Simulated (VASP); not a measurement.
## Y: relaxation of cell and atoms with PBE

Crystal: Y.

```
CELL_PARAMETERS angstrom
2.04994 -3.15193 0.00000
2.04994 3.15193 0.00000
0.00000 0.00000 5.65581
ATOMIC_POSITIONS crystal
Y 0.00000 0.00000 0.00000
```

The cell was generated, and may not be a known phase.

```json
{
  "Program": "VASP 6.6.1",
  "Task": "relaxation of cell and atoms",
  "Functional": "PBE",
  "Potentials or basis": "VASP PAW PBE potentials, release 64 (Y_sv)",
  "Cutoff": "600 eV",
  "k mesh": "6 × 6 × 4",
  "Occupations": "gaussian, width 0.1 eV",
  "Spin": "no spin polarisation",
  "Dipole correction": "no",
  "Further INCAR settings": "ALGO = Normal; EDIFF = 1e-06; IBRION = 2; EDIFFG = -0.04; NSW = 90; ISIF = 3"
}
```

The relaxed volume is 32.93 Å³/atom and the relaxed cell is a = 3.448 Å, b = 3.448 Å, c = 3.211 Å, α = 90.00°, β = 90.00°, γ = 120.40°. The space group after relaxing (to 0.1 Å) is P6/mmm (No. 191). The energy gained by relaxing is 1207.6 meV/atom. The ionic steps are 19, the pressure after relaxing is 0.0 GPa and the band gap on the k mesh is zero (an odd number of electrons rules out a gap without spin polarisation).

Stress tensor (GPa, compression positive):
```
 0.13  0.00  0.00
 0.00 -0.01  0.00
 0.00  0.00  0.00
```

The path:
| step | energy change (eV) | largest force (eV/Å) | pressure (GPa) | volume (Å³) |
| --- | --- | --- | --- | --- |
| 1 | 0.0000 | 0.0000 | -4.44 | 73.09 |
| 2 | -0.4296 | 0.0000 | -1.94 | 53.65 |
| 3 | -0.4511 | 0.0000 | -0.81 | 50.08 |
| 4 | -0.7336 | 0.0000 | -0.67 | 42.98 |
| 5 | -0.4057 | 0.0000 | 22.79 | 23.00 |
| 6 | -0.9277 | 0.0000 | 0.28 | 37.74 |
| 7 | -1.0407 | 0.0000 | 6.22 | 28.54 |
| 8 | -1.0539 | 0.0000 | 2.07 | 33.01 |
| 9 | -1.0687 | 0.0000 | 2.64 | 31.84 |
| 10 | -1.1792 | 0.0000 | 1.83 | 31.43 |
| 11 | -1.1903 | 0.0000 | 1.58 | 31.60 |
| 12 | -1.2055 | 0.0000 | -0.45 | 33.37 |
| 13 | -1.2055 | 0.0000 | -0.34 | 33.27 |
| 14 | -1.2072 | 0.0000 | -0.01 | 32.95 |
| 15 | -1.2074 | 0.0000 | 0.13 | 32.80 |
| 16 | -1.2074 | 0.0000 | 0.20 | 32.75 |
| 17 | -1.2074 | 0.0000 | 0.21 | 32.77 |
| 18 | -1.2074 | 0.0000 | 0.14 | 32.79 |
| 19 | -1.2076 | 0.0000 | 0.04 | 32.93 |

Final structure:
```
Y
1.0
     1.71367   -2.99241    0.00000
     1.71367    2.99241    0.00000
     0.00000    0.00000    3.21127
Y
1
Direct
  0.00000 0.00000 0.00000
```

Levels at points of the mesh, in eV from the Fermi level:
```tsv
k point	band 2	band 3	band 4	band 5	band 6	band 7	band 8	band 9
(0.00, 0.00, 0.00)	-22.35	-22.34	-22.33	-4.43	-0.39	1.86	1.99	5.66
(0.50, 0.00, 0.00)	-22.98	-22.49	-22.26	-1.74	0.11	0.76	3.26	5.49
(0.50, 0.50, 0.00)	-22.97	-22.48	-22.26	-1.75	0.10	0.71	3.27	5.19
(0.00, 0.00, 0.50)	-23.13	-22.27	-22.27	-1.69	0.20	2.52	2.64	3.20
(0.50, 0.00, 0.50)	-23.01	-22.86	-22.41	-1.50	-0.20	2.20	4.41	4.54
(0.50, 0.50, 0.50)	-23.01	-22.86	-22.40	-1.51	-0.20	2.27	4.36	4.47
```

Wall time 3 min on 1 thread of Intel(R) Xeon(R) 6975P-C (Granite Rapids) (shared host), peak memory 0.27 GiB.

Caveat: the volume moved by over 15 % at a fixed basis, so the end points are rough.
